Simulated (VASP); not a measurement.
# NaAl6 (Im-3m) in VASP: further runs

Runs on NaAl6. Level: PBE. Tasks: single point, relaxation of cell and atoms.

Everything below comes from runs of VASP 6.6.1. Logs are shortened: lines on timing, memory, paths and dates and some standing lists are left out, and cuts for length are marked.

## Step 1: The cell of the first run

It takes space group Im-3m (No. 229, cubic). The conventional cell has a = 7.649 Å, b = 7.649 Å, c = 7.649 Å, α = 90.00°, β = 90.00°, γ = 90.00°. Within 3.4 Å of Na (site symmetry m-3m) lie 6 Al at 2.58 Å. Al (site symmetry 4mm) has 1 Al at 2.49 Å and 1 Na at 2.58 Å within 3.3 Å.

The cell was generated, and may not be a known phase.

## Step 2: Single point, PBE

The input, INCAR:

```
SYSTEM = NaAl6
PREC = Accurate ; ENCUT = 520
EDIFF = 1E-6 ; ISMEAR = 0
SIGMA = 0.1 ; LREAL = .False.
LASPH = .True. ; NELM = 100
ALGO = Normal ; ISIF = 2
LWAVE = .False. ; LCHARG = .False.
GGA = PE ; NBANDS = 22
```

The input, KPOINTS:

```
regular mesh
0
Gamma
  8 8 8
  0 0 0
```

The input, POSCAR:

```
NaAl6
1.0
   -3.8243517496      3.8243517496      3.8243517496
    3.8243517496     -3.8243517496      3.8243517496
    3.8243517496      3.8243517496     -3.8243517496
Na Al
1 6
Direct
    0.0000000000      0.0000000000      0.0000000000
    0.0000000000      0.3369663402      0.3369663402
    0.0000000000      0.6630336598      0.6630336598
    0.3369663402      0.0000000000      0.3369663402
    0.6630336598      0.0000000000      0.6630336598
    0.3369663402      0.3369663402      0.0000000000
    0.6630336598      0.6630336598      0.0000000000
```

Potentials or basis: VASP PAW PBE potentials, release 64 (Na_pv, Al).

Started as:

```console
$ cat potpaw_PBE.64/Na_pv/POTCAR potpaw_PBE.64/Al/POTCAR > POTCAR
$ mpirun -np 1 vasp_std > vasp.out
```

OUTCAR:

```text
SYSTEM = NaAl6
   PREC = Accurate
   ENCUT = 520
   EDIFF = 1E-6
   ISMEAR = 0
   LREAL = .False.
   LASPH = .True.
   NELM = 100
   ISIF = 2
   GGA = PE

 ion  position               nearest neighbor table
   1  0.000  0.000  0.000-   2 2.58   3 2.58   4 2.58   5 2.58   6 2.58   7 2.58
   2  0.000  0.337  0.337-   3 2.49   1 2.58
   3  0.000  0.663  0.663-   2 2.49   1 2.58
   4  0.337  0.000  0.337-   5 2.49   1 2.58
   5  0.663  0.000  0.663-   4 2.49   1 2.58
   6  0.337  0.337  0.000-   7 2.49   1 2.58
   7  0.663  0.663  0.000-   6 2.49   1 2.58

  LATTYP: Found a body centered cubic cell.
 ALAT       =     7.6487034992

  Lattice vectors:

 A1 = (  -3.8243517496,   3.8243517496,   3.8243517496)
 A2 = (   3.8243517496,  -3.8243517496,   3.8243517496)
 A3 = (   3.8243517496,   3.8243517496,  -3.8243517496)

Analysis of symmetry for initial positions (statically):
=====================================================================
 Subroutine PRICEL returns:
 Original cell was already a primitive cell.

 Routine SETGRP: Setting up the symmetry group for a
 body centered cubic supercell.

 Subroutine GETGRP returns: Found 48 space group operations
 (whereof 48 operations were pure point group operations)
 out of a pool of 48 trial point group operations.

The static configuration has the point symmetry O_h .

Analysis of symmetry for dynamics (positions and initial velocities):
=====================================================================
 Subroutine PRICEL returns:
 Original cell was already a primitive cell.

 Routine SETGRP: Setting up the symmetry group for a
 body centered cubic supercell.

 Subroutine GETGRP returns: Found 48 space group operations
 (whereof 48 operations were pure point group operations)
 out of a pool of 48 trial point group operations.

The dynamic configuration has the point symmetry O_h .

 Subroutine INISYM returns: Found 48 space group operations
 (whereof 48 operations are pure point group operations),
 and found     1 'primitive' translations

----------------------------------------------------------------------------------------

                                     Primitive cell

  volume of cell :     223.7348

  direct lattice vectors                    reciprocal lattice vectors
    -3.824351750  3.824351750  3.824351750     0.000000000  0.130741112  0.130741112
     3.824351750 -3.824351750  3.824351750     0.130741112  0.000000000  0.130741112
     3.824351750  3.824351750 -3.824351750     0.130741112  0.130741112  0.000000000

  length of vectors
     6.623971536  6.623971536  6.623971536     0.184895854  0.184895854  0.184895854

  position of ions in fractional coordinates (direct lattice)
     0.000000000  0.000000000  0.000000000
     0.000000000  0.336966340  0.336966340
     0.000000000  0.663033660  0.663033660
     0.336966340  0.000000000  0.336966340
     0.663033660  0.000000000  0.663033660
     0.336966340  0.336966340  0.000000000
     0.663033660  0.663033660  0.000000000

  ion indices of the primitive-cell ions
   primitive index   ion index
                 1           1
                 2           2
                 3           3
                 4           4
                 5           5
                 6           6
                 7           7

----------------------------------------------------------------------------------------

 KPOINTS: regular mesh

Automatic generation of k-mesh.
 Grid dimensions read from file:
 generate k-points for:    8    8    8

 Generating k-lattice:

  Cartesian coordinates                     Fractional coordinates (reciprocal lattice)
     0.000000000  0.016342639  0.016342639     0.125000000  0.000000000  0.000000000
     0.016342639  0.000000000  0.016342639     0.000000000  0.125000000  0.000000000
     0.016342639  0.016342639  0.000000000     0.000000000  0.000000000  0.125000000

  Length of vectors
     0.023111982  0.023111982  0.023111982

  Shift w.r.t. Gamma in fractional coordinates (k-lattice)
     0.000000000  0.000000000  0.000000000

 Subroutine IBZKPT returns following result:
 ===========================================

 Found     29 irreducible k-points:

 Following reciprocal coordinates:
            Coordinates               Weight
  0.000000  0.000000  0.000000      1.000000
  0.125000  0.000000  0.000000     12.000000
  0.250000  0.000000  0.000000     12.000000
  0.375000  0.000000  0.000000     12.000000
  0.500000  0.000000  0.000000      6.000000
  0.125000  0.125000  0.000000     24.000000
[... 16 lines left out ...]
 -0.250000  0.250000  0.250000      6.000000
 -0.375000  0.375000  0.250000     24.000000
 [... further k-points ...]
   k-points           NKPTS =     29   k-points in BZ     NKDIM =     29   number of bands    NBANDS=     22
   number of dos      NEDOS =    301   number of ions     NIONS =      7
   total plane-waves  NPLWV = 125000
   dimension x,y,z NGX =    50 NGY =   50 NGZ =   50
   dimension x,y,z NGXF=   100 NGYF=  100 NGZF=  100
   ions per type =               1   6
   NGX,Y,Z   is equivalent  to a cutoff of  12.55, 12.55, 12.55 a.u.
   NGXF,Y,Z  is equivalent  to a cutoff of  25.10, 25.10, 25.10 a.u.
 SYSTEM =  NaAl6
   PREC   = accura    normal or accurate (medium, high low for compatibility)
   ISTART =      0    job   : 0-new  1-cont  2-samecut
   ICHARG =      2    charge: 1-file 2-atom 10-const
   ISPIN  =      1    spin polarized calculation?
   LNONCOLLINEAR =      F non collinear calculations
   LSORBIT =      F    spin-orbit coupling
   LASPH  =      T    aspherical Exc in radial PAW
   ENCUT  =  520.0 eV  38.22 Ry    6.18 a.u.  12.32 12.32 12.32*2*pi/ulx,y,z
   NELM   =    100;   NELMIN=  2; NELMDL= -5     # of ELM steps
   EDIFF  = 0.1E-05   stopping-criterion for ELM
   LREAL  =      F    real-space projection
   EDIFFG = 0.1E-04   stopping-criterion for IOM
   NSW    =      0    number of steps for IOM
   IBRION =     -1    ionic relax: 0-MD 1-quasi-New 2-CG
   NFREE  =      0    steps in history (QN), initial steepest desc. (CG)
   ISIF   =      2    stress and relaxation
   ISYM   =      2    0-nonsym 1-usesym 2-fastsym
   POTIM  = 0.5000    time-step for ionic-motion
   TEBEG  =    0.0;   TEEND  =   0.0 temperature during run
   PSTRESS=    0.0 pullay stress
   NELECT =      25.0000    total number of electrons
   NUPDOWN=      -1.0000    fix difference up-down
   EMIN   =  10.00;   EMAX   =-10.00  energy-range for DOS
   EFERMI =   0.00;   METHOD = LEGACY
   ISMEAR =     0;   SIGMA  =   0.10  broadening in eV -4-tet -1-fermi 0-gaus
   EFERMI_NEDOS =   21; number of points for ismear=-14 and -15
   IALGO  =     38    algorithm
   IMIX   =      4    mixing-type and parameters
     AMIX     =   0.40;   BMIX     =  1.00
     AMIX_MAG =   1.60;   BMIX_MAG =  1.00
  volume/ion in A,a.u.               =      31.96       215.69
  Fermi-wavevector in a.u.,A,eV,Ry     =   0.788516  1.490079  8.459517  0.621757
  Thomas-Fermi vector in A             =   1.893473
   LORBIT       =      0    0 simple, 1 ext, 2 COOP (PROOUT), +10 PAW based schemes
   GGA     = PE    functional components
   LHFCALC =     F    Hartree Fock is set to
   AEXX    =    0.0000 exact exchange contribution
   IVDW    =     0    specifies the selected vdW correction
   LEPSILON=     F    determine dielectric tensor
   LRPA    =     F    only Hartree local field effects (RPA)
 non-spin polarized calculation
 Gauss-broadening in eV      SIGMA  =   0.10
  energy-cutoff  :      520.00
  volume of cell :      223.73
 maximum number of plane-waves:      6070
 NGX is ok and might be reduce to    50

 number of electron      25.0000011 magnetization

 Free energy of the ion-electron system (eV)
  ---------------------------------------------------
  ext. energy  EPLUGINS =         0.00000000
  ---------------------------------------------------
  free energy    TOTEN  =       -14.76253075 eV

  energy without entropy =      -14.73856371  energy(sigma->0) =      -14.75054723

 E-fermi :   1.9851     XC(G=0):  -7.6489

 val. band max:        1.9769553255   @ k =  -0.2500   0.2500   0.1250
 cond. band min:       2.0088850785   @ k =   0.2500   0.1250   0.0000
 fundamental gap:      0.0319297530
 Fermi energy:         1.9851179468

 k-point     1 :       0.0000    0.0000    0.0000
  band No.  band energies     occupation
      1     -22.0117      2.00000
      2     -22.0117      2.00000
      3     -22.0117      2.00000
      4      -5.0536      2.00000
      5      -2.4374      2.00000
      6      -2.4374      2.00000
[... 14 lines left out ...]
     21       4.5758      0.00000
     22       6.4084      0.00000

 k-point     2 :       0.1250    0.0000    0.0000
  band No.  band energies     occupation
      1     -22.0117      2.00000
      2     -22.0117      2.00000
      3     -22.0117      2.00000
      4      -4.9831      2.00000
      5      -2.5546      2.00000
      6      -2.5210      2.00000
[... 14 lines left out ...]
     21       5.0476      0.00000
     22       6.8270      0.00000

 k-point     3 :       0.2500    0.0000    0.0000
  band No.  band energies     occupation
      1     -22.0117      2.00000
      2     -22.0117      2.00000
      3     -22.0117      2.00000
      4      -4.7735      2.00000
      5      -2.9151      2.00000
      6      -2.6840      2.00000
[... 14 lines left out ...]
     21       4.9991      0.00000
     22       6.9542      0.00000

 k-point     4 :       0.3750    0.0000    0.0000
  band No.  band energies     occupation
      1     -22.0117      2.00000
      2     -22.0117      2.00000
      3     -22.0117      2.00000
      4      -4.4322      2.00000
      5      -3.4396      2.00000
      6      -2.8140      2.00000
[... 14 lines left out ...]
     21       4.9033      0.00000
     22       6.1265      0.00000

 k-point     5 :       0.5000    0.0000    0.0000
  band No.  band energies     occupation
      1     -22.0117      2.00000
      2     -22.0117      2.00000
      3     -22.0117      2.00000
      4      -3.9865      2.00000
      5      -3.9636      2.00000
      6      -2.8615      2.00000
[... 14 lines left out ...]
     21       5.0816      0.00000
     22       5.6840      0.00000

 k-point     6 :       0.1250    0.1250    0.0000
  band No.  band energies     occupation
      1     -22.0117      2.00000
      2     -22.0117      2.00000
      3     -22.0117      2.00000
      4      -4.8430      2.00000
      5      -2.7419      2.00000
      6      -2.6887      2.00000
[... 14 lines left out ...]
     21       5.0552      0.00000
     22       6.8843      0.00000

 k-point     7 :       0.2500    0.1250    0.0000
  band No.  band energies     occupation
      1     -22.0117      2.00000
      2     -22.0117      2.00000
      3     -22.0117      2.00000
      4      -4.5675      2.00000
      5      -3.1442      2.00000
      6      -2.8755      2.00000
[... 324 lines left out ...]
      6      -3.2460      2.00000
[... 14 lines left out ...]
     21       5.4000      0.00000
     22       5.5754      0.00000

 k-point    21 :      -0.3750   -0.3750    0.1250
  band No.  band energies     occupation
      1     -22.0117      2.00000
      2     -22.0117      2.00000
      3     -22.0117      2.00000
      4      -3.6646      2.00000
      5      -3.6646      2.00000
      6      -3.6318      2.00000
[... 14 lines left out ...]
     21       4.8922      0.00000
     22       5.8018      0.00000

 k-point    22 :       0.2500    0.2500    0.2500
  band No.  band energies     occupation
      1     -22.0117      2.00000
      2     -22.0117      2.00000
      3     -22.0117      2.00000
      4      -3.5377      2.00000
      5      -3.5377      2.00000
      6      -3.5377      2.00000
[... 14 lines left out ...]
     21       6.1729      0.00000
     22       6.2617      0.00000

 k-point    23 :      -0.2500    0.2500    0.2500
  band No.  band energies     occupation
      1     -22.0117      2.00000
      2     -22.0117      2.00000
      3     -22.0117      2.00000
      4      -4.5072      2.00000
      5      -3.0568      2.00000
      6      -3.0485      2.00000
[... 14 lines left out ...]
     21       4.9465      0.00000
     22       5.8801      0.00000

 k-point    24 :      -0.3750    0.3750    0.2500
  band No.  band energies     occupation
      1     -22.0117      2.00000
      2     -22.0117      2.00000
      3     -22.0117      2.00000
      4      -4.1891      2.00000
      5      -3.3586      2.00000
      6      -3.2173      2.00000
[... 14 lines left out ...]
     21       5.2826      0.00000
     22       5.5194      0.00000

 [... further k-points ...]

------------------------ aborting loop because EDIFF is reached ----------------------------------------

  FORCE on cell =-STRESS in cart. coord.  units (eV):
  Direction    XX          YY          ZZ          XY          YZ          ZX
  --------------------------------------------------------------------------------------
  -------------------------------------------------------------------------------------
  Total        0.0012376      0.0012376      0.0012376      0.0000000      0.0000000     -0.0000000
  in kB        0.0088622      0.0088622      0.0088622      0.0000000      0.0000000     -0.0000000
  external PRESSURE =       0.0088622 kB  Pullay stress =       0.0000000 kB

 VOLUME and BASIS-vectors are now :
 -----------------------------------------------------------------------------
  energy-cutoff  :      520.00
  volume of cell :      223.73
      direct lattice vectors                 reciprocal lattice vectors
    -3.824351750  3.824351750  3.824351750     0.000000000  0.130741112  0.130741112
     3.824351750 -3.824351750  3.824351750     0.130741112  0.000000000  0.130741112
     3.824351750  3.824351750 -3.824351750     0.130741112  0.130741112  0.000000000

 POSITION                                       TOTAL-FORCE (eV/Angst)
 -----------------------------------------------------------------------------------
      0.00000      0.00000      0.00000         0.000000      0.000000      0.000000
      2.57736      0.00000      0.00000         0.012774      0.000000      0.000000
      5.07135      0.00000      0.00000        -0.012774      0.000000      0.000000
      0.00000      2.57736      0.00000         0.000000      0.012774      0.000000
      0.00000      5.07135      0.00000         0.000000     -0.012774      0.000000
      0.00000      0.00000      2.57736         0.000000      0.000000      0.012774
      0.00000      0.00000      5.07135         0.000000      0.000000     -0.012774
 -----------------------------------------------------------------------------------
    total drift:                                0.000000     -0.000000     -0.000000

  FREE ENERGIE OF THE ION-ELECTRON SYSTEM (eV)
  ---------------------------------------------------
  free  energy   TOTEN  =       -14.7625307497 eV

  energy  without entropy=      -14.7385637077  energy(sigma->0) =      -14.75054723
```

It took 4.3 min on 1 thread of AMD EPYC 7R43 (Zen 3), shared host; peak memory 0.35 GiB.

Results:

* Free energy: -14.7625 eV
* Pressure: 0.0 GPa
* Largest force: 0.013 eV/Å
* Band gap on the k mesh: zero (an odd number of electrons rules out a gap without spin polarisation)

Forces in eV/Å, atoms in the order of the input:
```
Na   0.000  0.000  0.000
Al   0.013  0.000  0.000
Al  -0.013  0.000  0.000
Al   0.000  0.013  0.000
Al   0.000 -0.013  0.000
Al   0.000  0.000  0.013
Al   0.000  0.000 -0.013
```

## Step 3: Relaxation of cell and atoms, PBE

This run uses another cell than the first one, of 31.23 Å³/atom.

The input, INCAR:

```
SYSTEM = NaAl6
PREC     = Accurate       ! precision mode
ENCUT    = 600            ! plane-wave cutoff, eV
EDIFF    = 1E-6           ! SCF threshold, eV
ISMEAR   = 0              ! smearing method
SIGMA    = 0.1            ! smearing width, eV
LREAL    = .False.        ! projectors in reciprocal space
LASPH    = .True.         ! aspherical terms in the spheres
NELM     = 100            ! most SCF steps
ALGO     = Normal         ! electronic algorithm
ISIF     = 3              ! what is computed and relaxed
LWAVE    = .False.        ! write WAVECAR
LCHARG   = .False.        ! write CHGCAR
GGA      = PE             ! functional
IBRION   = 2              ! ionic algorithm
NSW      = 100            ! ionic steps
EDIFFG   = -0.01          ! ionic threshold
```

The input, KPOINTS:

```
Automatic mesh
0
Gamma
  8 8 8
  0 0 0
```

The input, POSCAR:

```
NaAl6
1.0
   -3.7950166265      3.7950166265      3.7950166265
    3.7950166265     -3.7950166265      3.7950166265
    3.7950166265      3.7950166265     -3.7950166265
Na Al
1 6
Direct
    0.0000000000      0.0000000000      0.0000000000
    0.0000000000      0.3366918611      0.3366918611
    0.0000000000      0.6633081389      0.6633081389
    0.3366918611      0.0000000000      0.3366918611
    0.6633081389      0.0000000000      0.6633081389
    0.3366918611      0.3366918611      0.0000000000
    0.6633081389      0.6633081389      0.0000000000
```

Potentials or basis: VASP PAW PBE potentials, release 64 (Na_pv, Al).

Started as:

```console
$ cat potpaw_PBE.64/Na_pv/POTCAR potpaw_PBE.64/Al/POTCAR > POTCAR
$ mpirun -np 1 vasp_std > vasp.out
```

Wall time 14 min (1 thread of AMD EPYC 7R43 (Zen 3), shared host); peak memory 0.43 GiB.

It converged, with:

* Free energy: -14.7626 eV
* Relaxed volume: 31.97 Å³/atom
* Relaxed cell: a = 6.625 Å, b = 6.625 Å, c = 6.625 Å, α = 109.47°, β = 109.47°, γ = 109.47°
* Space group after relaxing (to 0.1 Å): Im-3m (No. 229)
* Energy gained by relaxing: 0.9 meV/atom
* Ionic steps: 6
* Pressure after relaxing: 0.0 GPa
* Band gap on the k mesh: zero (an odd number of electrons rules out a gap without spin polarisation)

Step by step:
| step | energy change (eV) | largest force (eV/Å) | pressure (GPa) | volume (Å³) |
| --- | --- | --- | --- | --- |
| 1 | 0.0000 | 0.0059 | 0.41 | 218.63 |
| 2 | -0.0047 | 0.0245 | 0.18 | 221.17 |
| 3 | -0.0060 | 0.0466 | 0.02 | 223.09 |
| 4 | -0.0060 | 0.0495 | 0.01 | 223.33 |
| 5 | -0.0065 | 0.0104 | 0.01 | 223.70 |
| 6 | -0.0065 | 0.0007 | 0.00 | 223.81 |

Final structure:
```xyz
7
Lattice="-3.8248 3.8248 3.8248 3.8248 -3.8248 3.8248 3.8248 3.8248 -3.8248" Properties=species:S:1:pos:R:3 pbc="T T T"
Na    0.0000    0.0000    0.0000
Al    2.5786    0.0000    0.0000
Al    5.0710    0.0000    0.0000
Al    0.0000    2.5786    0.0000
Al    0.0000    5.0710    0.0000
Al    0.0000    0.0000    2.5786
Al    0.0000    0.0000    5.0710
```

Levels at points of the mesh, in eV from the Fermi level:
| k point | band 9 | band 10 | band 11 | band 12 | band 13 | band 14 | band 15 | band 16 |
| --- | --- | --- | --- | --- | --- | --- | --- | --- |
| (0.00, 0.00, 0.00) | -2.78 | -2.19 | -0.66 | -0.66 | -0.66 | 0.05 | 0.05 | 0.05 |
| (0.50, 0.00, 0.00) | -1.52 | -1.30 | -0.83 | -0.67 | -0.32 | 1.00 | 1.09 | 1.52 |
| (0.50, 0.50, 0.50) | -3.62 | -1.65 | 0.21 | 0.21 | 0.21 | 1.28 | 1.28 | 1.28 |

Caveat: the highest band is partly filled, so the run has too few bands.

(Continued in part 2 of 2.)

The gap in the log of VASP goes by the Fermi energy; the results here count the filled bands.